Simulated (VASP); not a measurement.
# NaRh5 in VASP: single point with PBE

Aim: the single point of NaRh5 with PBE.

Everything below comes from runs of VASP 6.6.1. Logs are shortened: lines on timing, memory, paths and dates and some standing lists are left out, and cuts for length are marked.

### 1 The cell of the first run

The typed cell holds 6 atoms: a = 4.974 Å, b = 4.974 Å, c = 4.144 Å, α = 90.00°, β = 90.00°, γ = 120.00°.

### 2 Single point, PBE

INCAR

```
SYSTEM = NaRh5
ALGO = Normal ; EDIFF = 1E-6
ENCUT = 500 ; GGA = PE
GGA_COMPAT = .FALSE. ; ISIF = 2
ISMEAR = 1 ; LASPH = .TRUE.
LCHARG = .FALSE. ; LREAL = .FALSE.
LWAVE = .FALSE. ; NBANDS = 50
NELM = 120 ; PREC = Accurate
SIGMA = 0.1144
```

KPOINTS

```
k-points
0
G
  6 6 6
  0 0 0
```

POSCAR

```
NaRh5
1.0
    4.9735600000      0.0000000000      0.0000000000
   -2.4867800000      4.3072300000      0.0000000000
    0.0000000000      0.0000000000      4.1439920000
Na Rh
1 5
Direct
    0.0000000000      0.0000000000      0.0000000000
    0.5000000000      0.0000000000      0.5000000000
    0.5000000000      0.5000000000      0.5000000000
    0.0000000000      0.5000000000      0.5000000000
    0.3333000000      0.6667000000      0.0000000000
    0.6666000000      0.3333000000      0.0000000000
```

Potentials or basis: VASP PAW PBE potentials, release 64 (Na_pv, Rh_pv).

Run with:

```console
cat potpaw_PBE.64/Na_pv/POTCAR potpaw_PBE.64/Rh_pv/POTCAR > POTCAR
mpirun -np 1 vasp_std > vasp.out
```

OUTCAR:

```text
SYSTEM = NaRh5
   EDIFF = 1E-6
   ENCUT = 500
   GGA = PE
   ISIF = 2
   ISMEAR = 1
   LASPH = .TRUE.
   LREAL = .FALSE.
   NELM = 120
   PREC = Accurate

 ion  position               nearest neighbor table
   1  0.000  0.000  0.000-   6 2.87   5 2.87   6 2.87   5 2.87   6 2.87   5 2.87
   2  0.500  0.000  0.500-   3 2.49   4 2.49   3 2.49   4 2.49   5 2.52   6 2.52   5 2.52   6 2.52

   3  0.500  0.500  0.500-   4 2.49   4 2.49   2 2.49   2 2.49   6 2.52   6 2.52   5 2.52   5 2.52

   4  0.000  0.500  0.500-   3 2.49   3 2.49   2 2.49   2 2.49   5 2.52   5 2.52   6 2.52   6 2.52

   5  0.333  0.667  0.000-   4 2.52   4 2.52   2 2.52   2 2.52   3 2.52   3 2.52   1 2.87   6 2.87
                             1 2.87   6 2.87   6 2.87   1 2.87
   6  0.667  0.333  0.000-   3 2.52   3 2.52   2 2.52   2 2.52   4 2.52   4 2.52   1 2.87   5 2.87
                             1 2.87   5 2.87   5 2.87   1 2.87

  LATTYP: Found a hexagonal cell.
 ALAT       =     4.9735600000
 C/A-ratio  =     0.8332043848

  Lattice vectors:

 A1 = (   4.9735600000,   0.0000000000,   0.0000000000)
 A2 = (  -2.4867800000,   4.3072300000,   0.0000000000)
 A3 = (   0.0000000000,   0.0000000000,   4.1439920000)

Analysis of symmetry for initial positions (statically):
=====================================================================
 Subroutine PRICEL returns:
 Original cell was already a primitive cell.

 Routine SETGRP: Setting up the symmetry group for a
 hexagonal supercell.

 Subroutine GETGRP returns: Found  4 space group operations
 (whereof  4 operations were pure point group operations)
 out of a pool of 24 trial point group operations.

The static configuration has the point symmetry C_2v.

Analysis of symmetry for dynamics (positions and initial velocities):
=====================================================================
 Subroutine PRICEL returns:
 Original cell was already a primitive cell.

 Routine SETGRP: Setting up the symmetry group for a
 hexagonal supercell.

 Subroutine GETGRP returns: Found  4 space group operations
 (whereof  4 operations were pure point group operations)
 out of a pool of 24 trial point group operations.

The dynamic configuration has the point symmetry C_2v.

[... 104 lines left out ...]
   ENCUT  =  500.0 eV  36.75 Ry    6.06 a.u.   9.07  9.07  7.56*2*pi/ulx,y,z
   NELM   =    120;   NELMIN=  2; NELMDL= -5     # of ELM steps
   EDIFF  = 0.1E-05   stopping-criterion for ELM
   LREAL  =      F    real-space projection
   EDIFFG = 0.1E-04   stopping-criterion for IOM
   NSW    =      0    number of steps for IOM
   IBRION =     -1    ionic relax: 0-MD 1-quasi-New 2-CG
   NFREE  =      0    steps in history (QN), initial steepest desc. (CG)
   ISIF   =      2    stress and relaxation
   ISYM   =      2    0-nonsym 1-usesym 2-fastsym
   POTIM  = 0.5000    time-step for ionic-motion
   TEBEG  =    0.0;   TEEND  =   0.0 temperature during run
   PSTRESS=    0.0 pullay stress
   NELECT =      82.0000    total number of electrons
   NUPDOWN=      -1.0000    fix difference up-down
   EMIN   =  10.00;   EMAX   =-10.00  energy-range for DOS
   EFERMI =   0.00;   METHOD = LEGACY
   ISMEAR =     1;   SIGMA  =   0.11  broadening in eV -4-tet -1-fermi 0-gaus
   EFERMI_NEDOS =   21; number of points for ismear=-14 and -15
   IALGO  =     38    algorithm
   IMIX   =      4    mixing-type and parameters
     AMIX     =   0.40;   BMIX     =  1.00
     AMIX_MAG =   1.60;   BMIX_MAG =  1.00
  volume/ion in A,a.u.               =      14.80        99.85
  Fermi-wavevector in a.u.,A,eV,Ry     =   1.594354  3.012892 34.585516  2.541964
  Thomas-Fermi vector in A             =   2.692441
   LORBIT       =      0    0 simple, 1 ext, 2 COOP (PROOUT), +10 PAW based schemes
   GGA     = PE    functional components
   LHFCALC =     F    Hartree Fock is set to
   AEXX    =    0.0000 exact exchange contribution
   IVDW    =     0    specifies the selected vdW correction
   LEPSILON=     F    determine dielectric tensor
   LRPA    =     F    only Hartree local field effects (RPA)
 non-spin polarized calculation
 Methfessel and Paxton  Order N= 1 SIGMA  =   0.11
  energy-cutoff  :      500.00
  volume of cell :       88.77
 maximum number of plane-waves:      2295
   NGX = 19   NGY = 19   NGZ = 15

 number of electron      82.0000011 magnetization

 Free energy of the ion-electron system (eV)
  ---------------------------------------------------
  ext. energy  EPLUGINS =         0.00000000
  ---------------------------------------------------
  free energy    TOTEN  =       -34.61586158 eV

  energy without entropy =      -34.61404255  energy(sigma->0) =      -34.61525523

 E-fermi :   9.1435     XC(G=0): -12.6598

 val. band max:        9.1364224469   @ k =   0.0000   0.1667   0.1667
 cond. band min:       9.1556410203   @ k =   0.3333   0.1667   0.3333
 fundamental gap:      0.0192185734
 Fermi energy:         9.1434893071

 k-point     1 :       0.0000    0.0000    0.0000
  band No.  band energies     occupation
      1     -38.1756      2.00000
      2     -38.0237      2.00000
      3     -37.4832      2.00000
      4     -37.4832      2.00000
      5     -37.4157      2.00000
      6     -37.3510      2.00000
[... 1261 lines left out ...]
     49      15.9226      0.00000
     50      17.6340      0.00000

 [... further k-points ...]

------------------------ aborting loop because EDIFF is reached ----------------------------------------

  FORCE on cell =-STRESS in cart. coord.  units (eV):
  Direction    XX          YY          ZZ          XY          YZ          ZX
  --------------------------------------------------------------------------------------
  -------------------------------------------------------------------------------------
  Total       14.3776388     14.3800010     17.1770952      0.0000000      0.0000000      0.0000000
  in kB      259.4859319    259.5285649    310.0101917      0.0000000      0.0000000      0.0000000
  external PRESSURE =     276.3415628 kB  Pullay stress =       0.0000000 kB

 VOLUME and BASIS-vectors are now :
 -----------------------------------------------------------------------------
  energy-cutoff  :      500.00
  volume of cell :       88.77
      direct lattice vectors                 reciprocal lattice vectors
     4.973560000  0.000000000  0.000000000     0.201063222  0.116083887  0.000000000
    -2.486780000  4.307230000  0.000000000     0.000000000  0.232167774  0.000000000
     0.000000000  0.000000000  4.143992000     0.000000000  0.000000000  0.241313207

 POSITION                                       TOTAL-FORCE (eV/Angst)
 -----------------------------------------------------------------------------------
      0.00000      0.00000      0.00000        -0.001075      0.000000      0.000000
      2.48678      0.00000      2.07200         0.000407      0.000000      0.000000
      1.24339      2.15361      2.07200        -0.001402      0.001043      0.000000
     -1.24339      2.15361      2.07200        -0.001402     -0.001043      0.000000
     -0.00025      2.87163      0.00000         0.001736     -0.000693      0.000000
      2.48653      1.43560      0.00000         0.001736      0.000693      0.000000
 -----------------------------------------------------------------------------------
    total drift:                               -0.000004      0.000000      0.000000

  FREE ENERGIE OF THE ION-ELECTRON SYSTEM (eV)
  ---------------------------------------------------
  free  energy   TOTEN  =       -34.6158615769 eV

  energy  without entropy=      -34.6140425511  energy(sigma->0) =      -34.61525523
```

It took 5.7 min on 1 thread of Intel Xeon 8259CL, shared host; peak memory 0.29 GiB.

Results:

```
Free energy            : -34.6159 eV
Pressure               : 27.6 GPa
Band gap on the k mesh : zero (bands 41 and 42 overlap by 0.95 eV)
```

Caveat: the stress differs along the axes, from 26 to 31 GPa.
